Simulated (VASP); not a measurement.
# Mo (Im-3m) in VASP: single point with PBE

Aim: the single point of Mo with PBE.

Program: VASP 6.6.1. These are calculated values, not measurements. Logs are shortened: lines on timing, memory, paths and dates and some standing lists are left out, and cuts for length are marked.

### 1 The cell of the first run

The structure is cubic, space group Im-3m (No. 229). Conventional cell: a = 3.160 Å, b = 3.160 Å, c = 3.160 Å, α = 90.00°, β = 90.00°, γ = 90.00°. Within 3.6 Å of Mo (site symmetry m-3m) lie 14 Mo at 2.74 to 3.16 Å.

### 2 Single point, PBE

Contents of INCAR:

```
PREC = Accurate ; ENCUT = 500
EDIFF = 1E-6 ; ISMEAR = 0
SIGMA = 0.1 ; LREAL = F
LASPH = T ; NELM = 120
ALGO = Normal ; ISIF = 2
LWAVE = F ; LCHARG = T
GGA = PE ; LELF = T
LVHAR = T ; NBANDS = 13
GGA_COMPAT = F
```

Contents of KPOINTS:

```
regular mesh
0
Gamma
  18 18 18
```

Contents of POSCAR:

```
Mo
1.0
   -1.5802449985      1.5802449985      1.5802449985
    1.5802449985     -1.5802449985      1.5802449985
    1.5802449985      1.5802449985     -1.5802449985
Mo
1
Direct
    0.0000000000      0.0000000000      0.0000000000
```

Potentials or basis: VASP PAW PBE potentials, release 64 (Mo_sv).

Launch:

```bash
> cat potpaw_PBE.64/Mo_sv/POTCAR > POTCAR
> mpirun -np 1 vasp_std > vasp.out
```

OUTCAR:

```text
PREC = Accurate
   ENCUT = 500
   EDIFF = 1E-6
   ISMEAR = 0
   LREAL = F
   LASPH = T
   NELM = 120
   ISIF = 2
   GGA = PE

 ion  position               nearest neighbor table
   1  0.000  0.000  0.000-

  LATTYP: Found a body centered cubic cell.
 ALAT       =     3.1604899970

  Lattice vectors:

 A1 = (  -1.5802449985,   1.5802449985,   1.5802449985)
 A2 = (   1.5802449985,  -1.5802449985,   1.5802449985)
 A3 = (   1.5802449985,   1.5802449985,  -1.5802449985)

Analysis of symmetry for initial positions (statically):
=====================================================================
 Subroutine PRICEL returns:
 Original cell was already a primitive cell.

 Routine SETGRP: Setting up the symmetry group for a
 body centered cubic supercell.

 Subroutine GETGRP returns: Found 48 space group operations
 (whereof 48 operations were pure point group operations)
 out of a pool of 48 trial point group operations.

The static configuration has the point symmetry O_h .

Analysis of symmetry for dynamics (positions and initial velocities):
=====================================================================
 Subroutine PRICEL returns:
 Original cell was already a primitive cell.

 Routine SETGRP: Setting up the symmetry group for a
 body centered cubic supercell.

 Subroutine GETGRP returns: Found 48 space group operations
 (whereof 48 operations were pure point group operations)
 out of a pool of 48 trial point group operations.

The dynamic configuration has the point symmetry O_h .

 Subroutine INISYM returns: Found 48 space group operations
 (whereof 48 operations are pure point group operations),
 and found     1 'primitive' translations

----------------------------------------------------------------------------------------

                                     Primitive cell

  volume of cell :      15.7846

  direct lattice vectors                    reciprocal lattice vectors
    -1.580244998  1.580244998  1.580244998     0.000000000  0.316406633  0.316406633
     1.580244998 -1.580244998  1.580244998     0.316406633  0.000000000  0.316406633
     1.580244998  1.580244998 -1.580244998     0.316406633  0.316406633  0.000000000

  length of vectors
     2.737064626  2.737064626  2.737064626     0.447466552  0.447466552  0.447466552

  position of ions in fractional coordinates (direct lattice)
     0.000000000  0.000000000  0.000000000

  ion indices of the primitive-cell ions
   primitive index   ion index
                 1           1

----------------------------------------------------------------------------------------

 KPOINTS: regular mesh

Automatic generation of k-mesh.
 Grid dimensions read from file:
 generate k-points for:   18   18   18

 Generating k-lattice:

  Cartesian coordinates                     Fractional coordinates (reciprocal lattice)
     0.000000000  0.017578146  0.017578146     0.055555556  0.000000000  0.000000000
     0.017578146  0.000000000  0.017578146     0.000000000  0.055555556  0.000000000
     0.017578146  0.017578146  0.000000000     0.000000000  0.000000000  0.055555556

  Length of vectors
     0.024859253  0.024859253  0.024859253

  Shift w.r.t. Gamma in fractional coordinates (k-lattice)
     0.000000000  0.000000000  0.000000000

 Subroutine IBZKPT returns following result:
 ===========================================

 Found    195 irreducible k-points:

 Following reciprocal coordinates:
            Coordinates               Weight
  0.000000  0.000000  0.000000      1.000000
  0.055556  0.000000  0.000000     12.000000
  0.111111  0.000000  0.000000     12.000000
  0.166667  0.000000  0.000000     12.000000
  0.222222  0.000000  0.000000     12.000000
  0.277778  0.000000  0.000000     12.000000
[... 16 lines left out ...]
  0.333333  0.111111  0.000000     48.000000
  0.388889  0.111111  0.000000     48.000000
 [... further k-points ...]
   k-points           NKPTS =    195   k-points in BZ     NKDIM =    195   number of bands    NBANDS=     13
   number of dos      NEDOS =    301   number of ions     NIONS =      1
   total plane-waves  NPLWV =   8000
   dimension x,y,z NGX =    20 NGY =   20 NGZ =   20
   dimension x,y,z NGXF=    40 NGYF=   40 NGZF=   40
   ions per type =               1
   NGX,Y,Z   is equivalent  to a cutoff of  12.15, 12.15, 12.15 a.u.
   NGXF,Y,Z  is equivalent  to a cutoff of  24.30, 24.30, 24.30 a.u.
 SYSTEM =  unknown system
   PREC   = accura    normal or accurate (medium, high low for compatibility)
   ISTART =      0    job   : 0-new  1-cont  2-samecut
   ICHARG =      2    charge: 1-file 2-atom 10-const
   ISPIN  =      1    spin polarized calculation?
   LNONCOLLINEAR =      F non collinear calculations
   LSORBIT =      F    spin-orbit coupling
   LASPH  =      T    aspherical Exc in radial PAW
   ENCUT  =  500.0 eV  36.75 Ry    6.06 a.u.   4.99  4.99  4.99*2*pi/ulx,y,z
   NELM   =    120;   NELMIN=  2; NELMDL= -5     # of ELM steps
   EDIFF  = 0.1E-05   stopping-criterion for ELM
   LREAL  =      F    real-space projection
   EDIFFG = 0.1E-04   stopping-criterion for IOM
   NSW    =      0    number of steps for IOM
   IBRION =     -1    ionic relax: 0-MD 1-quasi-New 2-CG
   NFREE  =      0    steps in history (QN), initial steepest desc. (CG)
   ISIF   =      2    stress and relaxation
   ISYM   =      2    0-nonsym 1-usesym 2-fastsym
   POTIM  = 0.5000    time-step for ionic-motion
   TEBEG  =    0.0;   TEEND  =   0.0 temperature during run
   PSTRESS=    0.0 pullay stress
   NELECT =      14.0000    total number of electrons
   NUPDOWN=      -1.0000    fix difference up-down
   EMIN   =  10.00;   EMAX   =-10.00  energy-range for DOS
   EFERMI =   0.00;   METHOD = LEGACY
   ISMEAR =     0;   SIGMA  =   0.10  broadening in eV -4-tet -1-fermi 0-gaus
   EFERMI_NEDOS =   21; number of points for ismear=-14 and -15
   IALGO  =     38    algorithm
   IMIX   =      4    mixing-type and parameters
     AMIX     =   0.40;   BMIX     =  1.00
     AMIX_MAG =   1.60;   BMIX_MAG =  1.00
  volume/ion in A,a.u.               =      15.78       106.52
  Fermi-wavevector in a.u.,A,eV,Ry     =   1.572919  2.972386 33.661833  2.474075
  Thomas-Fermi vector in A             =   2.674281
   LORBIT       =      0    0 simple, 1 ext, 2 COOP (PROOUT), +10 PAW based schemes
   GGA     = PE    functional components
   LHFCALC =     F    Hartree Fock is set to
   AEXX    =    0.0000 exact exchange contribution
   IVDW    =     0    specifies the selected vdW correction
   LEPSILON=     F    determine dielectric tensor
   LRPA    =     F    only Hartree local field effects (RPA)
 non-spin polarized calculation
 Gauss-broadening in eV      SIGMA  =   0.10
  energy-cutoff  :      500.00
  volume of cell :       15.78
 maximum number of plane-waves:       418
   NGX =  9   NGY =  9   NGZ =  9

 number of electron      14.0000004 magnetization

 Free energy of the ion-electron system (eV)
  ---------------------------------------------------
  ext. energy  EPLUGINS =         0.00000000
  ---------------------------------------------------
  free energy    TOTEN  =       -10.93494888 eV

  energy without entropy =      -10.93229618  energy(sigma->0) =      -10.93362253

 E-fermi :  12.4549     XC(G=0): -13.3357

 val. band max:       12.4352802494   @ k =   0.3889   0.1111   0.0000
 cond. band min:      12.4586636362   @ k =  -0.3889   0.4444   0.2778
 fundamental gap:      0.0233833868
 Fermi energy:        12.4549012456

 k-point     1 :       0.0000    0.0000    0.0000
  band No.  band energies     occupation
      1     -48.8424      2.00000
      2     -22.1308      2.00000
      3     -22.1308      2.00000
      4     -22.1308      2.00000
      5       5.2339      2.00000
      6      11.0920      2.00000
      7      11.0920      2.00000
      8      11.0920      2.00000
      9      14.0818      0.00000
     10      14.0818      0.00000
     11      27.2545      0.00000
     12      27.2545      0.00000
     13      27.2545      0.00000

 k-point     2 :       0.0556    0.0000    0.0000
  band No.  band energies     occupation
      1     -48.8349      2.00000
      2     -22.1746      2.00000
      3     -22.1444      2.00000
      4     -22.1311      2.00000
      5       5.3696      2.00000
      6      11.0156      2.00000
      7      11.0799      2.00000
      8      11.2186      2.00000
      9      13.9680      0.00000
     10      14.0837      0.00000
     11      27.3564      0.00000
     12      27.4828      0.00000
     13      27.5207      0.00000

 k-point     3 :       0.1111    0.0000    0.0000
  band No.  band energies     occupation
      1     -48.8132      2.00000
      2     -22.2997      2.00000
      3     -22.1832      2.00000
      4     -22.1320      2.00000
      5       5.7574      2.00000
      6      10.8032      2.00000
      7      11.0263      2.00000
      8      11.5932      2.00000
      9      13.7167      0.00000
     10      14.0946      0.00000
     11      27.5989      0.00000
     12      28.1482      0.00000
     13      28.1802      0.00000

 k-point     4 :       0.1667    0.0000    0.0000
  band No.  band energies     occupation
      1     -48.7798      2.00000
      2     -22.4881      2.00000
      3     -22.2421      2.00000
      4     -22.1334      2.00000
      5       6.3306      2.00000
      6      10.4973      2.00000
      7      10.9131      2.00000
      8      12.1998      1.99969
      9      13.5191      0.00000
     10      14.1266      0.00000
     11      27.7645      0.00000
     12      28.8207      0.00000
     13      29.2002      0.00000

 k-point     5 :       0.2222    0.0000    0.0000
  band No.  band energies     occupation
      1     -48.7386      2.00000
      2     -22.7143      2.00000
      3     -22.3137      2.00000
      4     -22.1352      2.00000
      5       6.9461      2.00000
      6      10.1496      2.00000
      7      10.8346      2.00000
      8      13.0097      0.00000
      9      13.5011      0.00000
     10      14.1924      0.00000
     11      27.5223      0.00000
     12      28.8395      0.00000
     13      30.5714      0.00000
[... 257 lines left out ...]
 k-point    22 :       0.2778    0.1111   -0.0000
  band No.  band energies     occupation
      1     -48.6414      2.00000
      2     -23.1633      2.00000
      3     -22.4874      2.00000
      4     -22.1957      2.00000
      5       7.8279      2.00000
      6       9.5668      2.00000
      7      11.0682      2.00000
      8      13.5981      0.00000
      9      14.6877      0.00000
     10      15.7895      0.00000
     11      26.0435      0.00000
     12      26.9358      0.00000
     13      31.4627      0.00000

 k-point    23 :       0.3333    0.1111    0.0000
  band No.  band energies     occupation
      1     -48.6091      2.00000
      2     -23.3097      2.00000
      3     -22.5566      2.00000
      4     -22.1987      2.00000
      5       7.7115      2.00000
      6       9.3621      2.00000
      7      11.8095      2.00000
      8      13.8626      0.00000
      9      14.8536      0.00000
     10      16.8908      0.00000
     11      24.9980      0.00000
     12      25.8347      0.00000
     13      30.2205      0.00000

 k-point    24 :       0.3889    0.1111    0.0000
  band No.  band energies     occupation
      1     -48.5879      2.00000
      2     -23.4040      2.00000
      3     -22.6019      2.00000
      4     -22.2006      2.00000
      5       7.5796      2.00000
      6       9.2364      2.00000
      7      12.4353      1.21859
      8      13.9819      0.00000
      9      15.1004      0.00000
     10      17.7562      0.00000
     11      24.0205      0.00000
     12      25.1817      0.00000
     13      29.3143      0.00000

 [... further k-points ...]

------------------------ aborting loop because EDIFF is reached ----------------------------------------

  FORCE on cell =-STRESS in cart. coord.  units (eV):
  Direction    XX          YY          ZZ          XY          YZ          ZX
  --------------------------------------------------------------------------------------
  -------------------------------------------------------------------------------------
  Total        0.0513700      0.0513700      0.0513700      0.0000000      0.0000000      0.0000000
  in kB        5.2141873      5.2141873      5.2141873      0.0000000      0.0000000      0.0000000
  external PRESSURE =       5.2141873 kB  Pullay stress =       0.0000000 kB

 VOLUME and BASIS-vectors are now :
 -----------------------------------------------------------------------------
  energy-cutoff  :      500.00
  volume of cell :       15.78
      direct lattice vectors                 reciprocal lattice vectors
    -1.580244998  1.580244998  1.580244998     0.000000000  0.316406633  0.316406633
     1.580244998 -1.580244998  1.580244998     0.316406633  0.000000000  0.316406633
     1.580244998  1.580244998 -1.580244998     0.316406633  0.316406633  0.000000000

 POSITION                                       TOTAL-FORCE (eV/Angst)
 -----------------------------------------------------------------------------------
      0.00000      0.00000      0.00000        -0.000000      0.000000     -0.000000
 -----------------------------------------------------------------------------------
    total drift:                                0.000000     -0.000000      0.000000

  FREE ENERGIE OF THE ION-ELECTRON SYSTEM (eV)
  ---------------------------------------------------
  free  energy   TOTEN  =       -10.9349488810 eV

  energy  without entropy=      -10.9322961839  energy(sigma->0) =      -10.93362253
```

Run time: 23 s. Hardware: 1 thread of Intel Xeon 8481C, shared host; peak memory 0.15 GiB.

What came out:

```
Free energy            : -10.9349 eV
Pressure               : 0.5 GPa
Band gap on the k mesh : zero (bands 7 and 8 overlap by 5.27 eV)
```

The gap in the log of VASP goes by the Fermi energy; the results here count the filled bands.